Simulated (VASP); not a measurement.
# In4Ga8N11 (P1) in VASP: single point with PBE

Aim: the single point of In4Ga8N11 with PBE.

Everything below comes from runs of VASP 6.6.1. Logs are shortened: lines on timing, memory, paths and dates and some standing lists are left out, and cuts for length are marked.

## (1) The cell of the first run

The typed cell holds 23 atoms: a = 5.791 Å, b = 7.928 Å, c = 7.946 Å, α = 77.97°, β = 68.92°, γ = 67.80°.

## (2) Single point, PBE (atoms taken out, then relaxed in part)

INCAR reads:

```
SYSTEM = In4Ga8N11
PREC     = Accurate       ! precision mode
ENCUT    = 520            ! plane-wave cutoff, eV
EDIFF    = 1E-7           ! SCF threshold, eV
ISMEAR   = 0              ! smearing method
SIGMA    = 0.1            ! smearing width, eV
LREAL    = Auto         
LASPH    = .TRUE.         ! aspherical terms in the spheres
NELM     = 80             ! most SCF steps
ALGO     = Normal         ! electronic algorithm
ISIF     = 2              ! what is computed and relaxed
LWAVE    = .FALSE.        ! write WAVECAR
LCHARG   = .FALSE.        ! write CHGCAR
GGA      = PE             ! functional
NBANDS   = 122            ! bands
ISYM     = 0
```

KPOINTS reads:

```
regular mesh
0
G
  4 3 3
  0 0 0
```

POSCAR reads:

```
In4Ga8N11
1.0
    0.0399252250     -5.7904299178      0.0171018203
    4.9860695401     -2.9459032739      5.4143417782
   -5.0005833707     -2.8764640611      5.4650003277
In Ga N
4 8 11
Direct
    0.3361706020      0.9951100021      0.9926089840
    0.8277433531      0.4975543336      0.4993523621
    0.9663595074      0.7169164268      0.7623594583
    0.4235552752      0.2442028667      0.2424839559
    0.3376954628      0.6693832437      0.3288272773
    0.8396214873      0.1637038767      0.8256013894
    0.3461265492      0.3198778992      0.6545568926
    0.8391378718      0.8278129801      0.1687582040
    0.9172599530      0.0715459874      0.4195746609
    0.4188175977      0.5870796513      0.9146709732
    0.8992562607      0.4180019825      0.0823621139
    0.4227124886      0.9152646127      0.5765304727
    0.6580030004      0.3598522498      0.9967718083
    0.1693403396      0.8556496968      0.5062432055
    0.6662466704      0.9996359551      0.3609991694
    0.7228206989      0.2504997276      0.6093589214
    0.2232023541      0.7521852877      0.1110874778
    0.7224959563      0.6108586929      0.2514838983
    0.2225765583      0.1113485736      0.7487916946
    0.6256637397      0.6989118903      0.7005661580
    0.1053009734      0.1966462410      0.1954321308
    0.7493973399      0.9442559822      0.9469209849
    0.2451050826      0.4477183872      0.4423942486
```

Potentials or basis: VASP PAW PBE potentials, release 64 (In_d, Ga_d, N).

The run is started by

```console
$ cat potpaw_PBE.64/In_d/POTCAR potpaw_PBE.64/Ga_d/POTCAR potpaw_PBE.64/N/POTCAR > POTCAR
$ mpirun -np 1 vasp_std > vasp.out
```

OUTCAR:

```text
SYSTEM = In4Ga8N11
   PREC = Accurate
   ENCUT = 520
   EDIFF = 1E-7
   ISMEAR = 0
   LREAL = Auto
   LASPH = .TRUE.
   NELM = 80
   ISIF = 2
   GGA = PE
   ISYM = 0

 ion  position               nearest neighbor table
   1  0.336  0.995  0.993-  22 2.17  19 2.18  17 2.19  21 2.20  10 3.24   6 3.30   5 3.31   7 3.31
                            12 3.32   4 3.35   8 3.35  11 3.38   8 3.38   6 3.39   9 3.40   3 3.51
   2  0.828  0.498  0.499-  23 2.18  18 2.18  16 2.18  20 2.19  12 3.28   5 3.29   6 3.30   8 3.30
                             7 3.32  10 3.33  11 3.35   7 3.36   9 3.38   4 3.39   5 3.44   3 3.44
   3  0.966  0.717  0.762-  22 2.25  14 2.25  20 2.26  10 3.02  11 3.12   7 3.16   8 3.28  12 3.32
                             5 3.35  10 3.43   2 3.44   6 3.44   1 3.51
   4  0.424  0.244  0.242-  15 2.18  21 2.18  13 2.19  23 2.20  11 3.27   8 3.29   7 3.29  12 3.31
                             9 3.34   6 3.34   1 3.35  10 3.35   2 3.39   5 3.40  11 3.41   9 3.42
   5  0.338  0.669  0.329-  17 1.97  23 1.97  14 1.98  18 1.98   2 3.29   1 3.31   3 3.35   4 3.40
                             2 3.44
   6  0.840  0.164  0.826-  22 1.96  16 1.97  19 1.97  13 2.00   2 3.30   1 3.30   4 3.34   1 3.39
                             3 3.44
   7  0.346  0.320  0.655-  23 1.94  19 1.95  16 1.95   3 3.16   4 3.29   1 3.31   2 3.32   2 3.36

   8  0.839  0.828  0.169-  22 1.96  17 1.97  15 1.98  18 1.98   3 3.28   4 3.29   2 3.30   1 3.35
                             1 3.38
   9  0.917  0.072  0.420-  15 1.97  14 1.97  16 2.00  21 2.01   4 3.34   2 3.38   1 3.40   4 3.42

  10  0.419  0.587  0.915-  20 1.96  13 1.97  17 1.97   3 3.02   1 3.24   2 3.33   4 3.35   3 3.43

  11  0.899  0.418  0.082-  21 1.96  18 1.97  13 1.98   3 3.12   4 3.27   2 3.35   1 3.38   4 3.41

  12  0.423  0.915  0.577-  15 1.97  20 1.97  14 1.98  19 2.00   2 3.28   4 3.31   3 3.32   1 3.32

  13  0.658  0.360  0.997-  10 1.97  11 1.98   6 2.00   4 2.19
  14  0.169  0.856  0.506-   9 1.97   5 1.98  12 1.98   3 2.25
  15  0.666  1.000  0.361-  12 1.97   9 1.97   8 1.98   4 2.18
  16  0.723  0.250  0.609-   7 1.95   6 1.97   9 2.00   2 2.18
  17  0.223  0.752  0.111-   5 1.97   8 1.97  10 1.97   1 2.19
  18  0.722  0.611  0.251-  11 1.97   5 1.98   8 1.98   2 2.18
  19  0.223  0.111  0.749-   7 1.95   6 1.97  12 2.00   1 2.18
  20  0.626  0.699  0.701-  10 1.96  12 1.97   2 2.19   3 2.26
  21  0.105  0.197  0.195-  11 1.96   9 2.01   4 2.18   1 2.20
  22  0.749  0.944  0.947-   8 1.96   6 1.96   1 2.17   3 2.25
  23  0.245  0.448  0.442-   7 1.94   5 1.97   2 2.18   4 2.20

IMPORTANT INFORMATION: All symmetrisations will be switched off!
NOSYMM: (Re-)initialisation of all symmetry stuff for point group C_1.

----------------------------------------------------------------------------------------

                                     Primitive cell

  volume of cell :     314.0396

  direct lattice vectors                    reciprocal lattice vectors
     0.039925225 -5.790429918  0.017101820    -0.001672409 -0.172983709 -0.092579033
     4.986069540 -2.945903274  5.414341778     0.100609942  0.000967109  0.092569117
    -5.000583371 -2.876464061  5.465000328    -0.099672091 -0.000416820  0.091561281

  length of vectors
     5.790592813  7.928072430  7.946452550     0.196206620  0.136719923  0.135344626

  position of ions in fractional coordinates (direct lattice)
     0.336170602  0.995110002  0.992608984
     0.827743353  0.497554334  0.499352362
     0.966359507  0.716916427  0.762359458
     0.423555275  0.244202867  0.242483956
     0.337695463  0.669383244  0.328827277
     0.839621487  0.163703877  0.825601389
[... 15 lines left out ...]
     0.749397340  0.944255982  0.946920985
     0.245105083  0.447718387  0.442394249

  ion indices of the primitive-cell ions
   primitive index   ion index
                 1           1
                 2           2
                 3           3
                 4           4
                 5           5
                 6           6
[... 15 lines left out ...]
                22          22
                23          23

----------------------------------------------------------------------------------------

 KPOINTS: regular mesh

Automatic generation of k-mesh.
 Grid dimensions read from file:
 generate k-points for:    4    3    3

 Generating k-lattice:

  Cartesian coordinates                     Fractional coordinates (reciprocal lattice)
    -0.000418102 -0.043245927 -0.023144758     0.250000000  0.000000000  0.000000000
     0.033536647  0.000322370  0.030856372     0.000000000  0.333333333 -0.000000000
    -0.033224030 -0.000138940  0.030520427     0.000000000  0.000000000  0.333333333

  Length of vectors
     0.049051655  0.045573308  0.045114875

  Shift w.r.t. Gamma in fractional coordinates (k-lattice)
     0.000000000  0.000000000  0.000000000

 Subroutine IBZKPT returns following result:
 ===========================================

 Found     19 irreducible k-points:

 Following reciprocal coordinates:
            Coordinates               Weight
  0.000000  0.000000  0.000000      1.000000
  0.250000  0.000000  0.000000      2.000000
  0.500000  0.000000  0.000000      1.000000
 -0.000000  0.333333  0.000000      2.000000
  0.250000  0.333333  0.000000      2.000000
  0.500000  0.333333  0.000000      2.000000
[... 11 lines left out ...]
  0.500000 -0.333333  0.333333      2.000000
 -0.250000 -0.333333  0.333333      2.000000
   k-points           NKPTS =     19   k-points in BZ     NKDIM =     19   number of bands    NBANDS=    122
   number of dos      NEDOS =    301   number of ions     NIONS =     23
   total plane-waves  NPLWV = 172800
   dimension x,y,z NGX =    48 NGY =   60 NGZ =   60
   dimension x,y,z NGXF=    96 NGYF=  120 NGZF=  120
   ions per type =               4   8  11
   NGX,Y,Z   is equivalent  to a cutoff of  13.78, 12.58, 12.55 a.u.
   NGXF,Y,Z  is equivalent  to a cutoff of  27.56, 25.16, 25.10 a.u.
 SYSTEM =  In4Ga8N11
   PREC   = accura    normal or accurate (medium, high low for compatibility)
   ISTART =      0    job   : 0-new  1-cont  2-samecut
   ICHARG =      2    charge: 1-file 2-atom 10-const
   ISPIN  =      1    spin polarized calculation?
   LNONCOLLINEAR =      F non collinear calculations
   LSORBIT =      F    spin-orbit coupling
   LASPH  =      T    aspherical Exc in radial PAW
   ENCUT  =  520.0 eV  38.22 Ry    6.18 a.u.  10.77 14.74 14.78*2*pi/ulx,y,z
   NELM   =     80;   NELMIN=  2; NELMDL= -5     # of ELM steps
   EDIFF  = 0.1E-06   stopping-criterion for ELM
   LREAL  =      T    real-space projection
   EDIFFG = 0.1E-05   stopping-criterion for IOM
   NSW    =      0    number of steps for IOM
   IBRION =     -1    ionic relax: 0-MD 1-quasi-New 2-CG
   NFREE  =      0    steps in history (QN), initial steepest desc. (CG)
   ISIF   =      2    stress and relaxation
   ISYM   =      0    0-nonsym 1-usesym 2-fastsym
   POTIM  = 0.5000    time-step for ionic-motion
   TEBEG  =    0.0;   TEEND  =   0.0 temperature during run
   PSTRESS=    0.0 pullay stress
   NELECT =     211.0000    total number of electrons
   NUPDOWN=      -1.0000    fix difference up-down
   EMIN   =  10.00;   EMAX   =-10.00  energy-range for DOS
   EFERMI =   0.00;   METHOD = LEGACY
   ISMEAR =     0;   SIGMA  =   0.10  broadening in eV -4-tet -1-fermi 0-gaus
   EFERMI_NEDOS =   21; number of points for ismear=-14 and -15
   IALGO  =     38    algorithm
   IMIX   =      4    mixing-type and parameters
     AMIX     =   0.40;   BMIX     =  1.00
     AMIX_MAG =   1.60;   BMIX_MAG =  1.00
  volume/ion in A,a.u.               =      13.65        92.14
  Fermi-wavevector in a.u.,A,eV,Ry     =   1.433862  2.709607 27.973056  2.055962
  Thomas-Fermi vector in A             =   2.553334
   LORBIT       =      0    0 simple, 1 ext, 2 COOP (PROOUT), +10 PAW based schemes
   GGA     = PE    functional components
   LHFCALC =     F    Hartree Fock is set to
   AEXX    =    0.0000 exact exchange contribution
   IVDW    =     0    specifies the selected vdW correction
   LEPSILON=     F    determine dielectric tensor
   LRPA    =     F    only Hartree local field effects (RPA)
 non-spin polarized calculation
 Gauss-broadening in eV      SIGMA  =   0.10
  energy-cutoff  :      520.00
  volume of cell :      314.04
 maximum number of plane-waves:      8474
 NGX is ok and might be reduce to    48

 number of electron     211.0000007 magnetization

 Free energy of the ion-electron system (eV)
  ---------------------------------------------------
  ext. energy  EPLUGINS =         0.00000000
  ---------------------------------------------------
  free energy    TOTEN  =      -128.75469820 eV

  energy without entropy =     -128.73039158  energy(sigma->0) =     -128.74254489

 E-fermi :   7.3545     XC(G=0): -11.0738

 val. band max:        7.3298003538   @ k =   0.5000   0.3333   0.0000
 cond. band min:       7.3604718885   @ k =   0.5000   0.3333   0.3333
 fundamental gap:      0.0306715347
 Fermi energy:         7.3544698336

 k-point     1 :       0.0000    0.0000    0.0000
  band No.  band energies     occupation
      1      -9.9028      2.00000
      2      -9.5789      2.00000
      3      -9.5766      2.00000
      4      -9.5218      2.00000
      5      -9.4918      2.00000
      6      -9.4468      2.00000
[... 109 lines left out ...]
    116      10.7305      0.00000
    117      10.9700      0.00000

 k-point     2 :       0.2500    0.0000    0.0000
  band No.  band energies     occupation
      1      -9.8062      2.00000
      2      -9.5984      2.00000
      3      -9.5642      2.00000
      4      -9.5218      2.00000
      5      -9.5045      2.00000
      6      -9.4491      2.00000
[... 2033 lines left out ...]
  band No.  band energies     occupation
      1      -9.7174      2.00000
      2      -9.6570      2.00000
      3      -9.5604      2.00000
      4      -9.5376      2.00000
      5      -9.4912      2.00000
      6      -9.4444      2.00000
[... 109 lines left out ...]
    116      10.8511      0.00000
    117      10.9269      0.00000
 [bands above 117 left out]

------------------------ aborting loop because EDIFF is reached ----------------------------------------

  FORCE on cell =-STRESS in cart. coord.  units (eV):
  Direction    XX          YY          ZZ          XY          YZ          ZX
  --------------------------------------------------------------------------------------
  -------------------------------------------------------------------------------------
  Total        0.2399345      0.2351287      0.3390047      0.0063779      0.0003888      0.0132170
  in kB        1.2241054      1.1995872      1.7295448      0.0325390      0.0019837      0.0674309
  external PRESSURE =       1.3844125 kB  Pullay stress =       0.0000000 kB

 VOLUME and BASIS-vectors are now :
 -----------------------------------------------------------------------------
  energy-cutoff  :      520.00
  volume of cell :      314.04
      direct lattice vectors                 reciprocal lattice vectors
     0.039925225 -5.790429918  0.017101820    -0.001672409 -0.172983709 -0.092579033
     4.986069540 -2.945903274  5.414341778     0.100609942  0.000967109  0.092569117
    -5.000583371 -2.876464061  5.465000328    -0.099672091 -0.000416820  0.091561281

 POSITION                                       TOTAL-FORCE (eV/Angst)
 -----------------------------------------------------------------------------------
      0.01149     -7.73327     10.81822         0.001263      0.002851     -0.003211
      0.01684     -7.69511      5.43705        -0.010908     -0.013283     -0.003713
     -0.19906     -9.90050      8.06445        -0.013620     -0.010097     -0.008587
      0.02196     -3.86946      2.65462         0.012112      0.003084      0.007451
      1.70675     -4.87320      5.42709         0.002551     -0.000346      0.006247
     -3.27873     -7.71884      5.41262        -0.014648      0.009277      0.005024
[... 15 lines left out ...]
      0.00289     -9.84480     10.30026         0.007690     -0.015194      0.011054
      0.02991     -4.01073      4.84598        -0.017383     -0.018301      0.016632
 -----------------------------------------------------------------------------------
    total drift:                                0.004951     -0.008383      0.028054

  FREE ENERGIE OF THE ION-ELECTRON SYSTEM (eV)
  ---------------------------------------------------
  free  energy   TOTEN  =      -128.7546981956 eV

  energy  without entropy=     -128.7303915788  energy(sigma->0) =     -128.74254489
```

Run time: 26 min. Hardware: 1 thread of Intel Xeon Platinum 8488C (Sapphire Rapids), shared host; peak memory 0.71 GiB.

What came out:

* Free energy: -128.7547 eV
* Pressure: 0.1 GPa
* Largest force: 0.032 eV/Å
* Band gap on the k mesh: zero (an odd number of electrons rules out a gap without spin polarisation)

Forces on the atoms (eV/Å):
```
In   0.001  0.003 -0.003
In  -0.011 -0.013 -0.004
In  -0.014 -0.010 -0.009
In   0.012  0.003  0.007
Ga   0.003  0.000  0.006
Ga  -0.015  0.009  0.005
Ga   0.012  0.004 -0.020
Ga   0.008  0.004 -0.001
Ga   0.001 -0.001  0.002
Ga   0.005  0.017 -0.023
Ga   0.025 -0.016 -0.012
Ga  -0.009  0.004 -0.016
N    0.007  0.018 -0.012
N    0.006 -0.007 -0.006
N   -0.007 -0.004  0.000
N   -0.009  0.023  0.008
N   -0.011  0.002  0.007
N    0.002  0.003  0.008
N    0.016 -0.008  0.018
N   -0.002  0.006  0.013
N   -0.012 -0.003  0.003
N    0.008 -0.015  0.011
N   -0.017 -0.018  0.017
```

Levels at points of the mesh, in eV from the Fermi level:
| k point | band 102 | band 103 | band 104 | band 105 | band 106 | band 107 | band 108 | band 109 |
| --- | --- | --- | --- | --- | --- | --- | --- | --- |
| (0.00, 0.00, 0.00) | -2.99 | -2.57 | -2.41 | -2.24 | -0.19 | 0.63 | 0.85 | 1.14 |
| (0.50, 0.00, 0.00) | -2.83 | -2.80 | -2.72 | -2.25 | -0.03 | 0.62 | 1.16 | 1.49 |

Caveat: the cell differs from its parent crystal (atoms taken out, then relaxed in part); spin-orbit coupling is left out, which moves the levels of the heavy elements; an odd number of electrons without spin polarisation forces a metal; a magnetic or distorted state may lie lower.

The gap in the log of VASP goes by the Fermi energy; the results here count the filled bands.